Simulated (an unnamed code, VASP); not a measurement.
## BP in VASP and in the unnamed code

POSCAR

```
BP
1.0
   -0.0529273656      2.2834377734      2.2834377734
    2.2834377734     -0.0529273656      2.2834377734
    2.2834377734      2.2834377734     -0.0529273656
B P
1 1
Direct
   -0.0007681700     -0.0007681700     -0.0007681700
    0.2507681700      0.2507681700      0.2507681700
```

INCAR.step1

```
  PREC = Accurate
  ENCUT = 520
  EDIFF = 1E-5
  ISMEAR = 0
  SIGMA = 0.01
  LREAL = F
  LASPH = T
  NELM = 100
  ALGO = Normal
  ISIF = 2
  LWAVE = T
  LCHARG = F
  GGA = PE
  NBANDS = 11
```

File INCAR.step2:

```
  PREC = Accurate
  ENCUT = 520
  EDIFF = 1E-6
  ISMEAR = 0
  SIGMA = 0.01
  LREAL = F
  LASPH = T
  NELM = 100
  ALGO = Normal
  ISIF = 2
  LWAVE = F
  LCHARG = F
  GGA = PE
  LHFCALC = T
  HFSCREEN = 0.2079
  PRECFOCK = Normal
  ISTART = 1
  NBANDS = 11
```

Contents of KPOINTS:

```
regular mesh
0
Gamma
  6 6 6
```

Input for the unnamed code:

```yaml
crystal:
  lattice:
    - [-0.0529273656, 2.2834377734, 2.2834377734]
    - [2.2834377734, -0.0529273656, 2.2834377734]
    - [2.2834377734, 2.2834377734, -0.0529273656]
  atoms:
    - { symbol: B, position: [-0.00076817, -0.00076817, -0.00076817] }
    - { symbol: P, position: [0.25076817, 0.25076817, 0.25076817] }
kpoints:
  mp_grid: { grid: [6, 6, 6] }
  band_path:
    path:
      - [0.0, 0.0, 0.0]
      - [-0.5, -0.5, 0.0]
      - [-0.375, -0.375, 0.25]
      - [-0.375, 0.0, 0.375]
      - [0.0, 0.0, 0.5]
      - [-0.5, -0.25, 0.25]
      - [0.001302, 0.423177, 0.423177]
    npoints: 1
hamiltonian:
  xc: hse06
scf:
  occupations: { method: fixed }
  n_extra_bands: 4
output:
  forces: true
  stress: true
  eigenvalues: true
```

Change from the starting cell: epitaxial_111 strain +3.0%.

Alike in both runs: task single point; functional HSE06; k mesh 6 × 6 × 6; no spin polarisation.

|  | VASP | unnamed code |
| --- | --- | --- |
| version | VASP 6.6.1 | unnamed code |
| potentials or method | VASP PAW PBE potentials, release 64 (B, P) | plane waves, PAW |
| plane-wave cutoff (eV) | 520 | 420 |
| occupations | gaussian, width 0.01 eV | fixed |
| valence electrons in the cell | 8 | 8 |

The unnamed code gave:

```
gap on the k mesh at the Fermi level (eV)                     : 1.91
pressure (GPa)                                                : -9.5
traceless stress, the component that is largest in VASP (GPa) : 4.08
rms of the force components (eV/Å)                            : 0.009
```

Problem. What did VASP give for the same quantities?

Solution. gap on the k mesh at the Fermi level (eV): 1.90; pressure (GPa): -9.9; traceless stress, the component that is largest in VASP (GPa): 4.08; rms of the force components (eV/Å): 0.006.

Atom by atom the forces differ by 0.003 eV/Å (rms over components). The unnamed code's warnings: stress exchange threshold loose, stress scf threshold loose.

Time and hardware:

|  | VASP | unnamed code |
| --- | --- | --- |
| wall time | not given | 19 s |
| run on | 1 core | 2 threads |
| processor | Intel Xeon 6975P-C | AMD EPYC 7R13 (Zen 3) |
| GPUs | none | 1 NVIDIA H100 GPU |
| launch command | `mpirun -np 1 vasp_std > vasp.out` | not recorded |

Each time is that of a single run on a shared host, so it is rough. A run may also have computed things that aren't shown. The unnamed code was a development build.
